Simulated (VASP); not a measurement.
# BN in VASP: notebook, part 2 of 2

VASP 6.6.1.

## 3. Relaxation of the atoms, PBE

Contents of INCAR:

```
SYSTEM = BN
PREC     = Accurate       ! precision mode
ENCUT    = 520            ! plane-wave cutoff, eV
EDIFF    = 1E-7           ! SCF threshold, eV
ISMEAR   = -1             ! smearing method
SIGMA    = 0.05           ! smearing width, eV
LREAL    = Auto         
LASPH    = .TRUE.         ! aspherical terms in the spheres
NELM     = 120            ! most SCF steps
ALGO     = Normal         ! electronic algorithm
ISIF     = 2              ! what is computed and relaxed
LWAVE    = .FALSE.        ! write WAVECAR
LCHARG   = .FALSE.        ! write CHGCAR
GGA      = PE             ! functional
IBRION   = 2              ! ionic algorithm
NSW      = 45             ! ionic steps
EDIFFG   = -0.08          ! ionic threshold
GGA_COMPAT= .FALSE.      
NELMIN   = 4            
NELMDL   = -8
```

Contents of KPOINTS:

```
regular mesh
0
G
  1 1 1
  0 0 0
```

Contents of POSCAR:

```
BN
1.0
   10.0400000000      0.0000000000      0.0000000000
   -5.0200000000      8.6948950000      0.0000000000
    0.0000000000      0.0000000000     11.0000000000
B N
16 16
Direct
    0.0000000000      0.0000000000      0.0909091000
    0.0000000000      0.2500000000      0.0909091000
    0.0000000000      0.5000000000      0.0909091000
    0.0000000000      0.7500000000      0.0909091000
    0.2500000000      0.0000000000      0.0909091000
    0.2500000000      0.2500000000      0.0909091000
    0.2500000000      0.5000000000      0.0909091000
    0.2500000000      0.7500000000      0.0909091000
    0.5000000000      0.0000000000      0.0909091000
    0.5000000000      0.2500000000      0.0909091000
    0.5000000000      0.5000000000      0.0909091000
    0.5000000000      0.7500000000      0.0909091000
    0.7500000000      0.0000000000      0.0909091000
    0.7500000000      0.2500000000      0.0909091000
    0.7500000000      0.5000000000      0.0909091000
    0.7500000000      0.7500000000      0.0909091000
    0.1666667000      0.0833333000      0.0909091000
    0.1666667000      0.3333333000      0.0909091000
    0.1666667000      0.5833333000      0.0909091000
    0.1666667000      0.8333333000      0.0909091000
    0.4166667000      0.0833333000      0.0909091000
    0.4166667000      0.3333333000      0.0909091000
    0.4166667000      0.5833333000      0.0909091000
    0.4166667000      0.8333333000      0.0909091000
    0.6666667000      0.0833333000      0.0909091000
    0.6666667000      0.3333333000      0.0909091000
    0.6666667000      0.5833333000      0.0909091000
    0.6666667000      0.8333333000      0.0909091000
    0.9166667000      0.0833333000      0.0909091000
    0.9166667000      0.3333333000      0.0909091000
    0.9166667000      0.5833333000      0.0909091000
    0.9166667000      0.8333333000      0.0909091000
```

Potentials or basis: VASP PAW PBE potentials, release 64 (B, N).

Started as:

```
cat potpaw_PBE.64/B/POTCAR potpaw_PBE.64/N/POTCAR > POTCAR
mpirun -np 1 vasp_gam > vasp.out
```

OUTCAR:

```text
SYSTEM = BN
   PREC = Accurate
   ENCUT = 520
   EDIFF = 1E-7
   ISMEAR = -1
   LREAL = Auto
   LASPH = .TRUE.
   NELM = 120
   ISIF = 2
   GGA = PE
   IBRION = 2
   NSW = 45
   EDIFFG = -0.08
   NELMIN = 4
   NELMDL = -8

 ion  position               nearest neighbor table
   1  0.000  0.000  0.091-  29 1.45  32 1.45  17 1.45
   2  0.000  0.250  0.091-  30 1.45  29 1.45  18 1.45
   3  0.000  0.500  0.091-  31 1.45  30 1.45  19 1.45
   4  0.000  0.750  0.091-  32 1.45  31 1.45  20 1.45
   5  0.250  0.000  0.091-  17 1.45  20 1.45  21 1.45
[... 306 lines left out ...]
  Total        1.5230970      1.5230969     -0.3083127     -0.0000000      0.0000000      0.0000000
  in kB        2.5412500      2.5412500     -0.5144122     -0.0000000      0.0000000      0.0000000
  external PRESSURE =       1.5226959 kB  Pullay stress =       0.0000000 kB

 VOLUME and BASIS-vectors are now :
 -----------------------------------------------------------------------------
  energy-cutoff  :      520.00
  volume of cell :      960.26
      direct lattice vectors                 reciprocal lattice vectors
    10.040000000  0.000000000  0.000000000     0.099601594  0.057505007  0.000000000
    -5.020000000  8.694895000  0.000000000     0.000000000  0.115010014  0.000000000
     0.000000000  0.000000000 11.000000000     0.000000000  0.000000000  0.090909091

 POSITION                                       TOTAL-FORCE (eV/Angst)
 -----------------------------------------------------------------------------------
      0.00000      0.00000      1.00000         0.000000     -0.000000     -0.000000
     -1.25500      2.17372      1.00000        -0.000000     -0.000000     -0.000000
     -2.51000      4.34745      1.00000        -0.000000      0.000000      0.000000
     -3.76500      6.52117      1.00000         0.000000     -0.000000      0.000000
      2.51000      0.00000      1.00000         0.000000     -0.000000      0.000000
      1.25500      2.17372      1.00000         0.000000      0.000000      0.000000
[... 24 lines left out ...]
      6.27500      5.07202      1.00000         0.000000     -0.000000     -0.000000
      5.02000      7.24575      1.00000        -0.000000     -0.000000     -0.000000
 -----------------------------------------------------------------------------------
    total drift:                               -0.004947      0.002850      0.000038

  FREE ENERGIE OF THE ION-ELECTRON SYSTEM (eV)
  ---------------------------------------------------
  free  energy   TOTEN  =      -281.3361764224 eV

  energy  without entropy=     -281.3361764224  energy(sigma->0) =     -281.33617642

 reached required accuracy - stopping structural energy minimisation
```

OSZICAR:

```text
N       E                     dE             d eps       ncg     rms          rms(c)
DAV:   1     0.131977768525E+04    0.13198E+04   -0.59585E+04   170   0.133E+03
DAV:   2    -0.968508398430E+02   -0.14166E+04   -0.13570E+04   236   0.317E+02
DAV:   3    -0.303859123856E+03   -0.20701E+03   -0.20528E+03   196   0.137E+02
[... 16 lines left out ...]
DAV:  20    -0.281336167560E+03   -0.32341E-04   -0.21104E-06   179   0.338E-03    0.158E-03
DAV:  21    -0.281336175968E+03   -0.84079E-05   -0.52651E-07   132   0.200E-03    0.306E-04
DAV:  22    -0.281336176268E+03   -0.30005E-06   -0.10674E-08   107   0.649E-04    0.163E-04
DAV:  23    -0.281336176400E+03   -0.13112E-06    0.28299E-09   108   0.252E-04    0.103E-04
DAV:  24    -0.281336176422E+03   -0.22868E-07    0.57594E-09   108   0.141E-04
   1 F= -.28133618E+03 E0= -.28133618E+03  d E =-.281336E+03
```

Wall time 2.2 min (1 thread of Intel Xeon 6975P-C (Granite Rapids), shared host); peak memory 0.94 GiB.

What came out:

```yaml
Free_energy: -281.3362 eV
Band_gap_on_the_k_mesh: 5.51 eV
```

Final structure:
```cif
data_structure
_symmetry_space_group_name_H-M 'P 1'
_symmetry_Int_Tables_number 1
_cell_length_a 10.0400
_cell_length_b 10.0400
_cell_length_c 11.0000
_cell_angle_alpha 90.000
_cell_angle_beta 90.000
_cell_angle_gamma 120.000
_cell_volume 960.26
loop_
_atom_site_label
_atom_site_type_symbol
_atom_site_fract_x
_atom_site_fract_y
_atom_site_fract_z
_atom_site_occupancy
B1 B 0.00000 0.00000 0.09091 1
B2 B 0.00000 0.25000 0.09091 1
B3 B 0.00000 0.50000 0.09091 1
B4 B 0.00000 0.75000 0.09091 1
B5 B 0.25000 0.00000 0.09091 1
B6 B 0.25000 0.25000 0.09091 1
B7 B 0.25000 0.50000 0.09091 1
B8 B 0.25000 0.75000 0.09091 1
B9 B 0.50000 0.00000 0.09091 1
B10 B 0.50000 0.25000 0.09091 1
B11 B 0.50000 0.50000 0.09091 1
B12 B 0.50000 0.75000 0.09091 1
B13 B 0.75000 0.00000 0.09091 1
B14 B 0.75000 0.25000 0.09091 1
B15 B 0.75000 0.50000 0.09091 1
B16 B 0.75000 0.75000 0.09091 1
N1 N 0.16667 0.08333 0.09091 1
N2 N 0.16667 0.33333 0.09091 1
N3 N 0.16667 0.58333 0.09091 1
N4 N 0.16667 0.83333 0.09091 1
N5 N 0.41667 0.08333 0.09091 1
N6 N 0.41667 0.33333 0.09091 1
N7 N 0.41667 0.58333 0.09091 1
N8 N 0.41667 0.83333 0.09091 1
N9 N 0.66667 0.08333 0.09091 1
N10 N 0.66667 0.33333 0.09091 1
N11 N 0.66667 0.58333 0.09091 1
N12 N 0.66667 0.83333 0.09091 1
N13 N 0.91667 0.08333 0.09091 1
N14 N 0.91667 0.33333 0.09091 1
N15 N 0.91667 0.58333 0.09091 1
N16 N 0.91667 0.83333 0.09091 1
```

Levels at points of the mesh, in eV from the valence-band top:
| k point | band 61 | band 62 | band 63 | band 64 | band 65 | band 66 | band 67 | band 68 |
| --- | --- | --- | --- | --- | --- | --- | --- | --- |
| (0.00, 0.00, 0.00) | -0.21 | 0.00 | 0.00 | 0.00 | 5.51 | 5.69 | 5.69 | 5.69 |

Caveat: the k points lie up to 0.72 Å⁻¹ apart; the relaxation stopped at its first step, so nothing moved.
